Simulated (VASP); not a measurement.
Here is a VASP 6.6.1 calculation.

The input INCAR:

```
  ALGO = Fast
  EDIFF = 1E-7
  ENCUT = 520
  GGA = PE
  ISIF = 2
  ISMEAR = -1
  LASPH = True
  LCHARG = False
  LREAL = False
  LWAVE = False
  NBANDS = 32
  NELM = 80
  PREC = Accurate
  SIGMA = 0.05
```

Contents of KPOINTS:

```
k-points
0
Gamma
  10 10 3
```

POSCAR

```
Cd
1.0
    3.0930676374      0.0000000000      0.0000000000
   -1.5465338187      2.6786751496      0.0000000000
    0.0000000000      0.0000000000     10.4307369600
Cd
4
Direct
    0.6827360000      0.3325720000      0.7488270000
    0.0151740000      0.0145290000      0.4976150000
    0.3172770000      0.6669220000      0.2482150000
   -0.0143810000     -0.0225400000     -0.0024700000
```

Potentials or basis: VASP PAW PBE potentials, release 64 (Cd).

The run is started by

```console
$ cat potpaw_PBE.64/Cd/POTCAR > POTCAR
$ mpirun -np 1 vasp_std > vasp.out
```

Question: Estimate the largest force.

Answer: 0.048 eV/Å.

Question: Estimate the pressure.

Answer: 3.0 GPa.

Forces on the atoms (eV/Å):
```
Cd  -0.010 -0.005 -0.047
Cd  -0.008 -0.015  0.033
Cd   0.016 -0.004 -0.022
Cd   0.002  0.024  0.036
```

Caveat: the cell differs from its parent crystal (atoms moved at random); the cell stands under pressure.

The PBE single point behind this (4 atoms in its input) needed 9.4 min (wall time) on one MPI rank of Intel Xeon 8259CL. The host was shared with other jobs.
